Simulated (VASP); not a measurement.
Here is a VASP 6.6.1 calculation.

POSCAR

```
Nb
1.0
    2.8513594237      0.0000000000      0.0000000000
   -1.4256797118      2.4693496962      0.0000000000
    0.0000000000      0.0000000000      5.2469198686
Nb
2
Direct
    0.3333333333      0.6666666667      0.7500000000
    0.6666666667      0.3333333333      0.2500000000
```

File INCAR.step1:

```
PREC     = Accurate       # precision mode
ENCUT    = 520            # plane-wave cutoff, eV
EDIFF    = 1E-5           # SCF threshold, eV
ISMEAR   = 0              # smearing method
SIGMA    = 0.05           # smearing width, eV
LREAL    = F              # projectors in reciprocal space
LASPH    = T              # aspherical terms in the spheres
NELM     = 80             # most SCF steps
ALGO     = Normal         # electronic algorithm
ISIF     = 2              # what is computed and relaxed
LWAVE    = T              # write WAVECAR
LCHARG   = F              # write CHGCAR
GGA      = PE             # functional
NBANDS   = 20             # bands
KPAR     = 4
```

File INCAR.step2:

```
PREC     = Accurate       # precision mode
ENCUT    = 520            # plane-wave cutoff, eV
EDIFF    = 1E-6           # SCF threshold, eV
ISMEAR   = 0              # smearing method
SIGMA    = 0.05           # smearing width, eV
LREAL    = F              # projectors in reciprocal space
LASPH    = T              # aspherical terms in the spheres
NELM     = 80             # most SCF steps
ALGO     = Normal         # electronic algorithm
ISIF     = 2              # what is computed and relaxed
LWAVE    = F              # write WAVECAR
LCHARG   = F              # write CHGCAR
GGA      = PE             # functional
LHFCALC  = T              # exact exchange
HFSCREEN = 0.2079         # screening, 1/A
PRECFOCK = Normal       
ISTART   = 1            
NBANDS   = 20             # bands
KPAR     = 4
```

The input KPOINTS:

```
regular mesh
0
Gamma
  8 8 4
```

Potentials or basis: VASP PAW PBE potentials, release 64 (Nb_sv).

The run is started by

```console
$ cat potpaw_PBE.64/Nb_sv/POTCAR > POTCAR
$ cp INCAR.step1 INCAR
$ mpirun -np 4 vasp_std > vasp.out
$ cp INCAR.step2 INCAR
$ mpirun -np 4 vasp_std > vasp.out
```

Problem. What does it give for the pressure?

Solution. -0.4 GPa.

Problem. Estimate the band gap on the k mesh.

Solution. Zero (bands 13 and 14 overlap by 2.92 eV).

Stress tensor (GPa, compression positive):
```
-0.46  0.00  0.00
 0.00 -0.46  0.00
 0.00  0.00 -0.27
```

Caveat: the PAW data sets were made with another functional, which shifts forces and pressure a little.

Run time: the HSE06 single point behind this (2 atoms in its input) took 16 min of wall time on 4 MPI ranks of Intel Xeon 6975P-C (Granite Rapids). The host was shared with other jobs.
